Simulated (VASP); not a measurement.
# Co3W2 (P-6m2) in VASP: further runs

The runs below take Co3W2 through single point, with PBE.

Everything below comes from runs of VASP 6.6.1. Logs are shortened: lines on timing, memory, paths and dates and some standing lists are left out, and cuts for length are marked.

**1. The cell of the first run**

Symmetry: P-6m2, No. 187, hexagonal system. The conventional cell has a = 2.668 Å, b = 2.668 Å, c = 21.425 Å, α = 90.00°, β = 90.00°, γ = 120.00°. Within 3.5 Å of Co (site symmetry 3m) lie 3 W at 2.64 Å and 9 Co at 2.64 to 2.67 Å. Co (site symmetry 3m) has 9 Co at 2.64 to 2.67 Å and 3 W at 2.64 Å within 3.5 Å. Within 3.5 Å of Co (site symmetry 3m) lie 12 Co at 2.64 to 2.67 Å. W (site symmetry -6m2) has 12 W at 2.64 to 2.67 Å within 3.5 Å. Within 3.5 Å of W (site symmetry -6m2) lie 6 Co at 2.64 Å and 6 W at 2.67 Å. W (site symmetry 3m) has 9 W at 2.64 to 2.67 Å and 3 Co at 2.64 Å within 3.5 Å.

**2. Single point, PBE, collinear spin, ferromagnetic start**

Input file INCAR:

```
SYSTEM = Co3W2
ALGO = Normal ; EDIFF = 1E-6
ENCUT = 600 ; GGA = PE
GGA_COMPAT = .False. ; ISIF = 2
ISMEAR = 0 ; ISPIN = 2
LASPH = .True. ; LCHARG = .False.
LMAXMIX = 4 ; LORBIT = 11
LREAL = .False. ; LWAVE = .False.
MAGMOM = 3 3 3 3 3 3 0 0 0 0 ; NBANDS = 70
NELM = 200 ; PREC = Accurate
SIGMA = 0.1
```

Input file KPOINTS:

```
k-points
0
Gamma
  6 6 1
  0 0 0
```

Input file POSCAR:

```
Co3W2
1.0
    2.6681369900      0.0000000000      0.0000000000
   -1.3340684900      2.3106744100      0.0000000000
    0.0000000000      0.0000000000     21.4249187200
Co W
6 4
Direct
    0.3333333300      0.6666666700      0.7000000000
    0.3333333300      0.6666666700      0.9000000000
    0.3333333300      0.6666666700      0.1000000000
    0.3333333300      0.6666666700      0.3000000000
    0.6666666700      0.3333333300      0.8000000000
    0.6666666700      0.3333333300      0.2000000000
    0.3333333300      0.6666666700      0.5000000000
    0.6666666700      0.3333333300      0.0000000000
    0.6666666700      0.3333333300      0.4000000000
    0.6666666700      0.3333333300      0.6000000000
```

Potentials or basis: VASP PAW PBE potentials, release 64 (Co, W_sv).

On the command line:

```console
cat potpaw_PBE.64/Co/POTCAR potpaw_PBE.64/W_sv/POTCAR > POTCAR
mpirun -np 1 vasp_std > vasp.out
```

OUTCAR:

```text
SYSTEM = Co3W2
   EDIFF = 1E-6
   ENCUT = 600
   GGA = PE
   ISIF = 2
   ISMEAR = 0
   ISPIN = 2
   LASPH = .True.
   LORBIT = 11
   LREAL = .False.
   NELM = 200
   PREC = Accurate

 ion  position               nearest neighbor table
   1  0.333  0.667  0.700-   5 2.64  10 2.64   5 2.64  10 2.64   5 2.64  10 2.64
   2  0.333  0.667  0.900-   5 2.64   8 2.64   5 2.64   8 2.64   5 2.64   8 2.64
   3  0.333  0.667  0.100-   6 2.64   8 2.64   6 2.64   8 2.64   6 2.64   8 2.64
   4  0.333  0.667  0.300-   6 2.64   9 2.64   6 2.64   9 2.64   6 2.64   9 2.64
   5  0.667  0.333  0.800-   1 2.64   2 2.64   1 2.64   2 2.64   1 2.64   2 2.64
   6  0.667  0.333  0.200-   4 2.64   3 2.64   4 2.64   3 2.64   4 2.64   3 2.64
   7  0.333  0.667  0.500-   9 2.64  10 2.64   9 2.64  10 2.64   9 2.64  10 2.64
   8  0.667  0.333  0.000-   2 2.64   3 2.64   2 2.64   3 2.64   2 2.64   3 2.64
   9  0.667  0.333  0.400-   4 2.64   7 2.64   4 2.64   7 2.64   4 2.64   7 2.64
  10  0.667  0.333  0.600-   1 2.64   7 2.64   1 2.64   7 2.64   1 2.64   7 2.64

  LATTYP: Found a hexagonal cell.
 ALAT       =     2.6681369900
 C/A-ratio  =     8.0299170546

  Lattice vectors:

 A1 = (   2.6681369900,   0.0000000000,   0.0000000000)
 A2 = (  -1.3340684900,   2.3106744100,   0.0000000000)
 A3 = (   0.0000000000,   0.0000000000,  21.4249187200)

Analysis of symmetry for initial positions (statically):
=====================================================================
 Subroutine PRICEL returns:
 Original cell was already a primitive cell.

 Routine SETGRP: Setting up the symmetry group for a
 hexagonal supercell.

 Subroutine GETGRP returns: Found 12 space group operations
 (whereof 12 operations were pure point group operations)
 out of a pool of 24 trial point group operations.

The static configuration has the point symmetry D_3h.

Analysis of symmetry for dynamics (positions and initial velocities):
=====================================================================
 Subroutine PRICEL returns:
 Original cell was already a primitive cell.

 Routine SETGRP: Setting up the symmetry group for a
 hexagonal supercell.

 Subroutine GETGRP returns: Found 12 space group operations
 (whereof 12 operations were pure point group operations)
 out of a pool of 24 trial point group operations.

The dynamic configuration has the point symmetry D_3h.

Analysis of structural, dynamic, and magnetic symmetry:
=====================================================================
 Subroutine PRICEL returns:
 Original cell was already a primitive cell.

[... 159 lines left out ...]
 cond. band min:      10.1717406608   @ k =   0.1667  -0.0000   0.0000
 fundamental gap:      0.0203111783
 Fermi energy:        10.1714794163

 spin component 1

 k-point     1 :       0.0000    0.0000    0.0000
  band No.  band energies     occupation
      1     -63.5713      1.00000
      2     -63.3550      1.00000
      3     -63.3195      1.00000
      4     -63.0166      1.00000
      5     -28.4972      1.00000
      6     -27.8928      1.00000
[... 479 lines left out ...]
     66      14.5351      0.00000
     67      14.5797      0.00000
 Fermi energy:        10.1714794163

 spin component 2

 k-point     1 :       0.0000    0.0000    0.0000
  band No.  band energies     occupation
      1     -63.6453      1.00000
      2     -63.3427      1.00000
      3     -63.3087      1.00000
      4     -62.9947      1.00000
      5     -28.4725      1.00000
      6     -28.0114      1.00000
[... 479 lines left out ...]
     66      15.0869      0.00000
     67      15.1202      0.00000
 [bands above 67 left out]

------------------------ aborting loop because EDIFF is reached ----------------------------------------

  FORCE on cell =-STRESS in cart. coord.  units (eV):
  Direction    XX          YY          ZZ          XY          YZ          ZX
  --------------------------------------------------------------------------------------
  -------------------------------------------------------------------------------------
  Total       10.0518010     10.0518009     10.9732920      0.0000000      0.0000000     -0.0000000
  in kB      121.9237753    121.9237749    133.1010422      0.0000003      0.0000000     -0.0000000
  external PRESSURE =     125.6495308 kB  Pullay stress =       0.0000000 kB

 VOLUME and BASIS-vectors are now :
 -----------------------------------------------------------------------------
  energy-cutoff  :      600.00
  volume of cell :      132.09
      direct lattice vectors                 reciprocal lattice vectors
     2.668136990  0.000000000  0.000000000     0.374793350  0.216387041  0.000000000
    -1.334068490  2.310674410  0.000000000     0.000000000  0.432774083  0.000000000
     0.000000000  0.000000000 21.424918720     0.000000000  0.000000000  0.046674623

 POSITION                                       TOTAL-FORCE (eV/Angst)
 -----------------------------------------------------------------------------------
     -0.00000      1.54045     14.99744        -0.000000      0.000000      0.787036
     -0.00000      1.54045     19.28243        -0.000000      0.000000     -0.724161
     -0.00000      1.54045      2.14249        -0.000000      0.000000      0.724161
     -0.00000      1.54045      6.42748        -0.000000      0.000000     -0.787036
      1.33407      0.77022     17.13993        -0.000000      0.000000     -0.005886
      1.33407      0.77022      4.28498        -0.000000      0.000000      0.005886
     -0.00000      1.54045     10.71246        -0.000000      0.000000      0.000000
      1.33407      0.77022      0.00000         0.000000      0.000000      0.000000
      1.33407      0.77022      8.56997        -0.000000     -0.000000     -4.645577
      1.33407      0.77022     12.85495         0.000000      0.000000      4.645577
 -----------------------------------------------------------------------------------
    total drift:                               -0.000024      0.000014     -0.000000

  FREE ENERGIE OF THE ION-ELECTRON SYSTEM (eV)
  ---------------------------------------------------
  free  energy   TOTEN  =       -88.8963377015 eV

  energy  without entropy=      -88.8243085008  energy(sigma->0) =      -88.86032310

 total charge

# of ion       s       p       d       tot
------------------------------------------
    1        0.443   0.433   7.248   8.124
    2        0.442   0.439   7.247   8.128
    3        0.442   0.439   7.247   8.128
    4        0.443   0.433   7.248   8.124
    5        0.423   0.372   7.158   7.952
    6        0.423   0.372   7.158   7.952
    7        2.471   6.436   3.726  12.633
    8        2.440   6.331   3.459  12.230
    9        2.457   6.360   3.620  12.437
   10        2.457   6.360   3.620  12.437
--------------------------------------------------
tot         12.442  27.975  57.730  98.147

 magnetization (x)

# of ion       s       p       d       tot
------------------------------------------
    1       -0.008  -0.035   1.280   1.237
    2       -0.006  -0.035   1.245   1.204
    3       -0.006  -0.035   1.245   1.204
    4       -0.008  -0.035   1.280   1.237
    5       -0.009  -0.043   1.803   1.752
    6       -0.009  -0.043   1.803   1.752
    7       -0.000   0.019   0.039   0.057
    8       -0.009  -0.034  -0.140  -0.183
    9       -0.000  -0.006   0.026   0.019
   10       -0.000  -0.006   0.026   0.019
--------------------------------------------------
tot         -0.057  -0.253   8.607   8.297
```

OSZICAR:

```text
N       E                     dE             d eps       ncg     rms          rms(c)
DAV:   1     0.142367679653E+04    0.14237E+04   -0.58065E+04  1960   0.222E+03
DAV:   2     0.600458077539E+02   -0.13636E+04   -0.13108E+04  1966   0.609E+02
[... 37 lines left out ...]
DAV:  40    -0.888963297265E+02    0.87094E-05   -0.24043E-05  2826   0.434E-02    0.307E-02
DAV:  41    -0.888963319118E+02   -0.21853E-05   -0.57564E-06  1832   0.169E-02    0.252E-02
DAV:  42    -0.888963339837E+02   -0.20719E-05   -0.26532E-06  1128   0.150E-02    0.215E-02
DAV:  43    -0.888963357977E+02   -0.18140E-05   -0.34314E-06  1730   0.192E-02    0.145E-02
DAV:  44    -0.888963368228E+02   -0.10251E-05   -0.24184E-06  1374   0.101E-02    0.109E-02
DAV:  45    -0.888963377015E+02   -0.87877E-06   -0.11424E-06  1286   0.852E-03
   1 F= -.88896338E+02 E0= -.88860323E+02  d E =-.720292E-01  mag=     7.9902
```

Run time: 12 min. Hardware: 1 thread of Oxide Virtual Turin-like, shared host; peak memory 0.43 GiB.

What came out:

- Free energy: -88.8963 eV
- Pressure: 12.6 GPa
- Largest force: 4.646 eV/Å
- Band gap on the k mesh: zero (filled and empty bands overlap)
- Net moment: 7.99 μB per cell
- Site moments: Co +1.24, +1.20, +1.75 (each value once); W +0.06, -0.18, +0.02 (each value once) μB
- Valence electrons inside the program's atomic spheres: Co 8.12, 8.13, 7.95 (each value once); W 12.63, 12.23, 12.44 (each value once)

Forces on the atoms (eV/Å):
```
Co   0.000  0.000  0.787
Co   0.000  0.000 -0.724
Co   0.000  0.000  0.724
Co   0.000  0.000 -0.787
Co   0.000  0.000 -0.006
Co   0.000  0.000  0.006
W    0.000  0.000  0.000
W    0.000  0.000  0.000
W    0.000  0.000 -4.646
W    0.000  0.000  4.646
```

Stress tensor (GPa, compression positive):
```
12.19  0.00  0.00
 0.00 12.19  0.00
 0.00  0.00 13.31
```

Caveat: the k points lie up to 0.45 Å⁻¹ apart, too coarse for converged energies and pressures of a metal; spin-orbit coupling is left out, which moves the levels of the heavy elements; forces of over 1 eV/Å act on the atoms, so gaps and moduli don't describe the material at rest.

**3. Single point, PBE, collinear spin, ferromagnetic start**

This run uses another cell than the first one, of 13.31 Å³/atom.

Input file INCAR:

```
SYSTEM = Co3W2
  PREC = Accurate
  ENCUT = 600
  EDIFF = 1E-6
  ISMEAR = 0
  SIGMA = 0.1
  LREAL = .FALSE.
  LASPH = .TRUE.
  NELM = 200
  ALGO = Normal
  ISIF = 2
  LWAVE = .FALSE.
  LCHARG = .FALSE.
  ISPIN = 2
  MAGMOM = 3 3 3 3 3 3 0 0 0 0
  LORBIT = 11
  LMAXMIX = 4
  GGA = PE
  NBANDS = 70
  GGA_COMPAT = .FALSE.
```

Input file KPOINTS:

```
regular mesh
0
G
  6 6 1
  0 0 0
```

Input file POSCAR:

```
Co3W2
1.0
    2.6912254101     -0.0000000029      0.0000000000
   -1.3456127025      2.3306695739      0.0000000000
    0.0000000000      0.0000000000     21.2230706548
Co W
6 4
Direct
    0.3333333333      0.6666666667      0.7181943544
    0.3333333333      0.6666666667      0.8999816203
    0.3333333333      0.6666666667      0.1000183797
    0.3333333333      0.6666666667      0.2818056456
    0.6666666667      0.3333333333      0.8091743885
    0.6666666667      0.3333333333      0.1908256115
    0.3333333333      0.6666666667      0.5000000000
    0.6666666667      0.3333333333      0.0000000000
    0.6666666667      0.3333333333      0.3817423856
    0.6666666667      0.3333333333      0.6182576144
```

Potentials or basis: VASP PAW PBE potentials, release 64 (Co, W_sv).

On the command line:

```console
cat potpaw_PBE.64/Co/POTCAR potpaw_PBE.64/W_sv/POTCAR > POTCAR
mpirun -np 1 vasp_std > vasp.out
```

It took 17 min on 1 thread of Oxide Virtual Turin-like, shared host; peak memory 0.42 GiB.

The run converged. Its results:

- Free energy: -91.0366 eV
- Pressure: 0.2 GPa
- Largest force: 0.055 eV/Å
- Net moment: 7.02 μB per cell
- Site moments: Co +0.97, +1.19, +1.64 (each value once); W +0.01, -0.17, -0.07 (each value once) μB
- Valence electrons inside the program's atomic spheres: Co 8.20, 8.10 (each value once); W 12.16, 12.20, 12.19 (each value once)

Forces on the atoms (eV/Å):
```
Co   0.000  0.000  0.025
Co   0.000  0.000 -0.055
Co   0.000  0.000  0.055
Co   0.000  0.000 -0.025
Co   0.000  0.000 -0.002
Co   0.000  0.000  0.002
W    0.000  0.000  0.000
W    0.000  0.000  0.000
W    0.000  0.000 -0.023
W    0.000  0.000  0.023
```

Stress tensor (GPa, compression positive):
```
 0.52  0.00  0.00
 0.00  0.52  0.00
 0.00  0.00 -0.42
```

Levels at points of the mesh, in eV from the Fermi level:
Spin up:
| k point | band 55 | band 56 | band 57 | band 58 | band 59 | band 60 | band 61 | band 62 | band 63 | band 64 |
| --- | --- | --- | --- | --- | --- | --- | --- | --- | --- | --- |
| (0.00, 0.00, 0.00) | -1.02 | -1.00 | -0.90 | -0.90 | -0.25 | -0.25 | -0.04 | -0.04 | 0.04 | 0.10 |
| (0.50, 0.00, 0.00) | -0.28 | -0.10 | 0.39 | 0.51 | 0.87 | 1.28 | 1.63 | 1.94 | 2.13 | 2.21 |
Spin down:
| k point | band 49 | band 50 | band 51 | band 52 | band 53 | band 54 |
| --- | --- | --- | --- | --- | --- | --- |
| (0.00, 0.00, 0.00) | -0.50 | -0.45 | -0.44 | -0.44 | -0.27 | -0.27 |
| (0.50, 0.00, 0.00) | 0.38 | 0.42 | 0.61 | 0.62 | 0.74 | 0.79 |

Caveat: the k points lie up to 0.45 Å⁻¹ apart; spin-orbit coupling is left out, which moves the levels of the heavy elements.

The gap in the log of VASP goes by the Fermi energy; the results here count the filled bands.